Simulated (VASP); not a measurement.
Runs of VASP 6.6.1 on ScF3. The structure is that of space group P4/mmm (No. 123), or close to it. The cells are those of the table. 

```tsv
cell	gap on the mesh (eV)	pressure (GPa)
a = 4.333, b = 4.333, c = 3.852 Å, 4 atoms	6.01	-5.0
a = 4.173, b = 4.173, c = 3.691 Å, 4 atoms	6.69	(a)
a = 3.852, b = 3.852, c = 4.173 Å, 4 atoms	7.06	(c)
a = 4.333, b = 4.333, c = 3.691 Å, 4 atoms	6.11	(b)
a = 3.691, b = 3.691, c = 4.333 Å, 4 atoms	6.90	20.7
```

Alike in all rows: task single point; level r2SCAN; potentials or basis VASP PAW PBE potentials, release 64 (Sc_sv, F); no spin polarisation; k mesh 6 × 6 × 6; cutoff (eV) 520; smearing gaussian 0.05 eV.

Fill in the values left out.

(a) 6.4; (b) 0.8; (c) 8.8.

Caveats: the PAW data sets were made with another functional, which shifts forces and pressure a little; the stress differs along the axes, from -13 to 11 GPa (at least some runs); the stress differs along the axes, from -6 to 32 GPa (at least some runs); the stress differs along the axes, from -6 to 16 GPa (at least some runs); the stress differs along the axes, from -13 to 29 GPa (at least some runs); the stress differs along the axes, from -13 to 37 GPa (at least some runs).

A k mesh can miss the band edges.

Cost: 5 timed runs behind this (r2SCAN single point; inputs of 4 atoms) took 3.1 to 6.4 min of wall time each (median 3.1 min), on one MPI rank of Intel Xeon Platinum 8175M (Skylake/Cascade Lake) or virtual AMD Turin. Launch command: `mpirun -np 1 vasp_std > vasp.out`. The hosts were shared with other jobs.
